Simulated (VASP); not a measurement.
# Hf (Pm-3m) in VASP: notebook

Runs on Hf. Level: PBEsol. Tasks: relaxation of cell and atoms, single point.

All numbers are computed with VASP 6.6.1; they aren't measurements. Logs are shortened: lines on timing, memory, paths and dates and some standing lists are left out, and cuts for length are marked.

### Step 1. The cell of the first run

Symmetry: Pm-3m, No. 221, cubic system. The conventional cell has a = 2.398 Å, b = 2.398 Å, c = 2.398 Å, α = 90.00°, β = 90.00°, γ = 90.00°. Within 3.2 Å of Hf (site symmetry m-3m) lie 6 Hf at 2.40 Å.

This isn't the form of Hf at room conditions, which is hcp.

### Step 2. Relaxation of cell and atoms, PBEsol, target pressure 120 GPa, at which the enthalpy is minimised

File INCAR:

```
ALGO = Normal
EDIFF = 1E-7
EDIFFG = -0.005
ENCUT = 500
GGA = PS
GGA_COMPAT = False
IBRION = 2
ISIF = 3
ISMEAR = -1
LASPH = True
LCHARG = False
LREAL = False
LWAVE = False
NELM = 120
NELMIN = 4
NSW = 32
PREC = Accurate
PSTRESS = 1200.0
SIGMA = 0.08
```

File KPOINTS:

```
k-points
0
Gamma
  16 16 16
```

File POSCAR:

```
Hf
1.0
    2.3976548723      0.0000000000      0.0000000000
    0.0000000000      2.3976548723      0.0000000000
    0.0000000000      0.0000000000      2.3976548723
Hf
1
Direct
    0.0000000000      0.0000000000      0.0000000000
```

Potentials or basis: VASP PAW PBE potentials, release 64 (Hf_pv).

Started as:

```
> cat potpaw_PBE.64/Hf_pv/POTCAR > POTCAR
> mpirun -np 1 vasp_std > vasp.out
```

OUTCAR:

```text
EDIFF = 1E-7
   EDIFFG = -0.005
   ENCUT = 500
   GGA = PS
   IBRION = 2
   ISIF = 3
   ISMEAR = -1
   LASPH = True
   LREAL = False
   NELM = 120
   NELMIN = 4
   NSW = 32
   PREC = Accurate
   PSTRESS = 1200.0

 ion  position               nearest neighbor table
   1  0.000  0.000  0.000-

  LATTYP: Found a simple cubic cell.
 ALAT       =     2.3976548723

  Lattice vectors:

 A1 = (   2.3976548723,   0.0000000000,   0.0000000000)
 A2 = (   0.0000000000,   2.3976548723,   0.0000000000)
 A3 = (   0.0000000000,   0.0000000000,   2.3976548723)

Analysis of symmetry for initial positions (statically):
=====================================================================
 Subroutine PRICEL returns:
 Original cell was already a primitive cell.

 Routine SETGRP: Setting up the symmetry group for a
 simple cubic supercell.

 Subroutine GETGRP returns: Found 48 space group operations
 (whereof 48 operations were pure point group operations)
 out of a pool of 48 trial point group operations.

The static configuration has the point symmetry O_h .

Analysis of symmetry for dynamics (positions and initial velocities):
=====================================================================
 Subroutine PRICEL returns:
 Original cell was already a primitive cell.

 Routine SETGRP: Setting up the symmetry group for a
 simple cubic supercell.

 Subroutine GETGRP returns: Found 48 space group operations
 (whereof 48 operations were pure point group operations)
 out of a pool of 48 trial point group operations.

The dynamic configuration has the point symmetry O_h .

 Subroutine INISYM returns: Found 48 space group operations
 (whereof 48 operations are pure point group operations),
 and found     1 'primitive' translations

----------------------------------------------------------------------------------------

                                     Primitive cell

  volume of cell :      13.7835

  direct lattice vectors                    reciprocal lattice vectors
     2.397654872  0.000000000  0.000000000     0.417074205  0.000000000  0.000000000
     0.000000000  2.397654872  0.000000000     0.000000000  0.417074205  0.000000000
     0.000000000  0.000000000  2.397654872     0.000000000  0.000000000  0.417074205

  length of vectors
     2.397654872  2.397654872  2.397654872     0.417074205  0.417074205  0.417074205

  position of ions in fractional coordinates (direct lattice)
     0.000000000  0.000000000  0.000000000

  ion indices of the primitive-cell ions
   primitive index   ion index
                 1           1

----------------------------------------------------------------------------------------

 KPOINTS: k-points

Automatic generation of k-mesh.
 Grid dimensions read from file:
 generate k-points for:   16   16   16

 Generating k-lattice:

  Cartesian coordinates                     Fractional coordinates (reciprocal lattice)
     0.026067138  0.000000000  0.000000000     0.062500000  0.000000000  0.000000000
     0.000000000  0.026067138  0.000000000     0.000000000  0.062500000  0.000000000
     0.000000000  0.000000000  0.026067138     0.000000000  0.000000000  0.062500000

  Length of vectors
     0.026067138  0.026067138  0.026067138

  Shift w.r.t. Gamma in fractional coordinates (k-lattice)
     0.000000000  0.000000000  0.000000000

 Subroutine IBZKPT returns following result:
 ===========================================

 Found    165 irreducible k-points:

 Following reciprocal coordinates:
            Coordinates               Weight
  0.000000  0.000000  0.000000      1.000000
  0.062500  0.000000  0.000000      6.000000
  0.125000  0.000000  0.000000      6.000000
  0.187500  0.000000  0.000000      6.000000
  0.250000  0.000000  0.000000      6.000000
  0.312500  0.000000  0.000000      6.000000
[... 16 lines left out ...]
  0.437500  0.125000  0.000000     24.000000
  0.500000  0.125000  0.000000     12.000000
 [... further k-points ...]
   k-points           NKPTS =    165   k-points in BZ     NKDIM =    165   number of bands    NBANDS=      9
   number of dos      NEDOS =    301   number of ions     NIONS =      1
   total plane-waves  NPLWV =   5832
   dimension x,y,z NGX =    18 NGY =   18 NGZ =   18
   dimension x,y,z NGXF=    36 NGYF=   36 NGZF=   36
   ions per type =               1
   NGX,Y,Z   is equivalent  to a cutoff of  12.48, 12.48, 12.48 a.u.
   NGXF,Y,Z  is equivalent  to a cutoff of  24.96, 24.96, 24.96 a.u.
 SYSTEM =  unknown system
   PREC   = accura    normal or accurate (medium, high low for compatibility)
   ISTART =      0    job   : 0-new  1-cont  2-samecut
   ICHARG =      2    charge: 1-file 2-atom 10-const
   ISPIN  =      1    spin polarized calculation?
   LNONCOLLINEAR =      F non collinear calculations
   LSORBIT =      F    spin-orbit coupling
   LASPH  =      T    aspherical Exc in radial PAW
   ENCUT  =  500.0 eV  36.75 Ry    6.06 a.u.   4.37  4.37  4.37*2*pi/ulx,y,z
   NELM   =    120;   NELMIN=  4; NELMDL= -5     # of ELM steps
   EDIFF  = 0.1E-06   stopping-criterion for ELM
   LREAL  =      F    real-space projection
   EDIFFG = -.5E-02   stopping-criterion for IOM
   NSW    =     32    number of steps for IOM
   IBRION =      2    ionic relax: 0-MD 1-quasi-New 2-CG
   NFREE  =      1    steps in history (QN), initial steepest desc. (CG)
   ISIF   =      3    stress and relaxation
   ISYM   =      2    0-nonsym 1-usesym 2-fastsym
   POTIM  = 0.5000    time-step for ionic-motion
   TEBEG  =    0.0;   TEEND  =   0.0 temperature during run
   PSTRESS= 1200.0 pullay stress
   NELECT =      10.0000    total number of electrons
   NUPDOWN=      -1.0000    fix difference up-down
   EMIN   =  10.00;   EMAX   =-10.00  energy-range for DOS
   EFERMI =   0.00;   METHOD = LEGACY
   ISMEAR =    -1;   SIGMA  =   0.08  broadening in eV -4-tet -1-fermi 0-gaus
   EFERMI_NEDOS =   21; number of points for ismear=-14 and -15
   IALGO  =     38    algorithm
   IMIX   =      4    mixing-type and parameters
     AMIX     =   0.40;   BMIX     =  1.00
     AMIX_MAG =   1.60;   BMIX_MAG =  1.00
  volume/ion in A,a.u.               =      13.78        93.02
  Fermi-wavevector in a.u.,A,eV,Ry     =   1.471030  2.779843 29.442040  2.163929
  Thomas-Fermi vector in A             =   2.586215
   LORBIT       =      0    0 simple, 1 ext, 2 COOP (PROOUT), +10 PAW based schemes
   GGA     = PS    functional components
   LHFCALC =     F    Hartree Fock is set to
   AEXX    =    0.0000 exact exchange contribution
   IVDW    =     0    specifies the selected vdW correction
   LEPSILON=     F    determine dielectric tensor
   LRPA    =     F    only Hartree local field effects (RPA)
 conjugate gradient relaxation of ions
 non-spin polarized calculation
  energy-cutoff  :      500.00
  volume of cell :       13.78
 maximum number of plane-waves:       365
 NGX is ok and might be reduce to    18

--------------------------------------- Ionic step        1  -------------------------------------------

 number of electron      10.0000000 magnetization

 number of electron       9.9999997 magnetization

 Free energy of the ion-electron system (eV)
  ---------------------------------------------------
  ext. energy  EPLUGINS =         0.00000000
  ---------------------------------------------------
  free energy    TOTEN  =        -7.18672765 eV

  energy without entropy =       -7.17384978  energy(sigma->0) =       -7.18028872

------------------------ aborting loop because EDIFF is reached ----------------------------------------

  FORCE on cell =-STRESS in cart. coord.  units (eV):
  Direction    XX          YY          ZZ          XY          YZ          ZX
  --------------------------------------------------------------------------------------
  -------------------------------------------------------------------------------------
  Total       10.1251267     10.1251267     10.1251267      0.0000000     -0.0000000      0.0000000
  in kB     1176.9311051   1176.9311051   1176.9311051      0.0000000     -0.0000000      0.0000000
  external PRESSURE =     -23.0688949 kB  Pullay stress =    1200.0000000 kB

 VOLUME and BASIS-vectors are now :
 -----------------------------------------------------------------------------
  energy-cutoff  :      500.00
  volume of cell :       13.78
      direct lattice vectors                 reciprocal lattice vectors
     2.397654872  0.000000000  0.000000000     0.417074205  0.000000000  0.000000000
     0.000000000  2.397654872  0.000000000     0.000000000  0.417074205  0.000000000
     0.000000000  0.000000000  2.397654872     0.000000000  0.000000000  0.417074205
[... 44 lines left out ...]
  FREE ENERGIE OF THE ION-ELECTRON SYSTEM (eV)
  ---------------------------------------------------
  free  energy   TOTEN  =        -6.8816106862 eV

  energy  without entropy=       -6.8681733640  energy(sigma->0) =       -6.87489203

  enthalpy is  TOTEN    =         3.1482837854 eV   P V=       10.0298944717

--------------------------------------- Ionic step        3  -------------------------------------------

 number of electron       9.9999997 magnetization

 Free energy of the ion-electron system (eV)
  ---------------------------------------------------
  ext. energy  EPLUGINS =         0.00000000
  ---------------------------------------------------
  free energy    TOTEN  =        -7.13766899 eV

  energy without entropy =       -7.12470100  energy(sigma->0) =       -7.13118499

 E-fermi :   8.2338     XC(G=0): -13.7520

 val. band max:        8.1891683781   @ k =   0.5000   0.1250   0.1250
 cond. band min:       8.2467291910   @ k =   0.5000   0.2500   0.1250
 fundamental gap:      0.0575608128
 Fermi energy:         8.2338260944

 k-point     1 :       0.0000    0.0000    0.0000
  band No.  band energies     occupation
      1     -19.8511      2.00000
      2     -19.8511      2.00000
      3     -19.8511      2.00000
      4       0.4352      2.00000
      5       4.5818      2.00000
      6       4.5818      2.00000
      7      19.9413      0.00000
      8      19.9413      0.00000
      9      19.9413      0.00000

 k-point     2 :       0.0625    0.0000    0.0000
  band No.  band energies     occupation
      1     -20.0726      2.00000
      2     -19.8335      2.00000
      3     -19.8335      2.00000
      4       0.6473      2.00000
      5       4.6387      2.00000
      6       4.8746      2.00000
      7      19.3845      0.00000
      8      19.3845      0.00000
      9      19.9746      0.00000
[... 253 lines left out ...]
 k-point    24 :       0.5000    0.1250    0.0000
  band No.  band energies     occupation
      1     -24.2625      2.00000
      2     -20.1148      2.00000
      3     -19.3056      2.00000
      4       5.8183      2.00000
      5       7.5666      1.99952
      6       7.6238      1.99903
      7      12.6132      0.00000
      8      14.0796      0.00000
      9      19.4012      0.00000

 [... further k-points ...]

------------------------ aborting loop because EDIFF is reached ----------------------------------------

  FORCE on cell =-STRESS in cart. coord.  units (eV):
  Direction    XX          YY          ZZ          XY          YZ          ZX
  --------------------------------------------------------------------------------------
  -------------------------------------------------------------------------------------
  Total       10.2715663     10.2715663     10.2715663     -0.0000000      0.0000000     -0.0000000
  in kB     1199.7109564   1199.7109564   1199.7109564     -0.0000000      0.0000000     -0.0000000
  external PRESSURE =      -0.2890436 kB  Pullay stress =    1200.0000000 kB

 VOLUME and BASIS-vectors are now :
 -----------------------------------------------------------------------------
  energy-cutoff  :      500.00
  volume of cell :       13.72
      direct lattice vectors                 reciprocal lattice vectors
     2.393812937  0.000000000  0.000000000     0.417743586 -0.000000000  0.000000000
     0.000000000  2.393812937 -0.000000000    -0.000000000  0.417743586  0.000000000
    -0.000000000 -0.000000000  2.393812937    -0.000000000  0.000000000  0.417743586

 POSITION                                       TOTAL-FORCE (eV/Angst)
 -----------------------------------------------------------------------------------
      0.00000      0.00000      0.00000         0.000000     -0.000000      0.000000
 -----------------------------------------------------------------------------------
    total drift:                                0.000000      0.000000      0.000000

  FREE ENERGIE OF THE ION-ELECTRON SYSTEM (eV)
  ---------------------------------------------------
  free  energy   TOTEN  =        -7.1376689867 eV

  energy  without entropy=       -7.1247010008  energy(sigma->0) =       -7.13118499

  enthalpy is  TOTEN    =         3.1363719773 eV   P V=       10.2740409640

 reached required accuracy - stopping structural energy minimisation
```

Run time: 35 s. Hardware: 1 thread of Intel Xeon (Emerald Rapids), shared host; peak memory 0.14 GiB.

Results:

* Free energy: -7.1377 eV
* Relaxed volume: 13.72 Å³/atom
* Relaxed cell: a = 2.394 Å, b = 2.394 Å, c = 2.394 Å, α = 90.00°, β = 90.00°, γ = 90.00°
* Space group after relaxing (to 0.1 Å): Pm-3m (No. 221)
* Energy change on relaxing (the run minimises the enthalpy): +49.1 meV/atom
* Ionic steps: 3
* Pressure after relaxing: 120.0 GPa
* Band gap on the k mesh: zero (bands 5 and 6 overlap by 5.50 eV)

Step by step:
```csv
step,energy change (eV),largest force (eV/Å),pressure (GPa),volume (Å³)
1,0.0000,0.0000,117.69,13.78
2,0.3051,0.0000,131.94,13.39
3,0.0491,0.0000,119.97,13.72
```

Final structure:
```yaml
crystal:
  lattice:
    - [2.39381, 0.00000, 0.00000]
    - [0.00000, 2.39381, 0.00000]
    - [0.00000, 0.00000, 2.39381]
  atoms:
    - { symbol: Hf, position: [0.00000, 0.00000, 0.00000] }
```

Caveat: the cell is relaxed towards a set pressure, so the run minimises the enthalpy, not the energy; the PAW data sets were made with another functional, which shifts forces and pressure a little; spin-orbit coupling is left out, which moves the levels of the heavy elements.

### Step 3. Single point, PBEsol

File INCAR:

```
ALGO = Normal
EDIFF = 1E-6
ENCUT = 500
GGA = PS
GGA_COMPAT = F
ISIF = 2
ISMEAR = -1
LASPH = T
LCHARG = F
LREAL = F
LWAVE = F
NBANDS = 11
NELM = 120
PREC = Accurate
SIGMA = 0.08
```

KPOINTS is that of step 2.

POSCAR is that of step 2.

Potentials or basis: VASP PAW PBE potentials, release 64 (Hf_pv).

Started as:

```
> cat potpaw_PBE.64/Hf_pv/POTCAR > POTCAR
> mpirun -np 1 vasp_std > vasp.out
```

Wall time 14 s (1 thread of Intel Xeon 8481C, shared host); peak memory 0.13 GiB.

It converged, with:

```
Free energy            : -7.1867 eV
Pressure               : 117.7 GPa
Band gap on the k mesh : zero (bands 5 and 6 overlap by 5.45 eV)
```

Levels at points of the mesh, in eV from the Fermi level:
| k point | band 3 | band 4 | band 5 | band 6 | band 7 | band 8 |
| --- | --- | --- | --- | --- | --- | --- |
| (0.00, 0.00, 0.00) | -28.10 | -7.79 | -3.62 | -3.62 | 11.65 | 11.65 |
| (0.50, 0.00, 0.00) | -27.62 | -3.12 | -1.85 | 1.84 | 4.16 | 4.16 |
| (0.50, 0.50, 0.00) | -27.18 | -6.83 | -0.28 | 5.82 | 5.82 | 9.35 |
| (0.50, 0.50, 0.50) | -31.10 | -4.00 | -4.00 | -4.00 | 6.64 | 14.39 |

Caveat: the cell stands under pressure; the PAW data sets were made with another functional, which shifts forces and pressure a little; spin-orbit coupling is left out, which moves the levels of the heavy elements.

(Part 1 of 2 ends here.)

The gap in the log of VASP goes by the Fermi energy; the results here count the filled bands.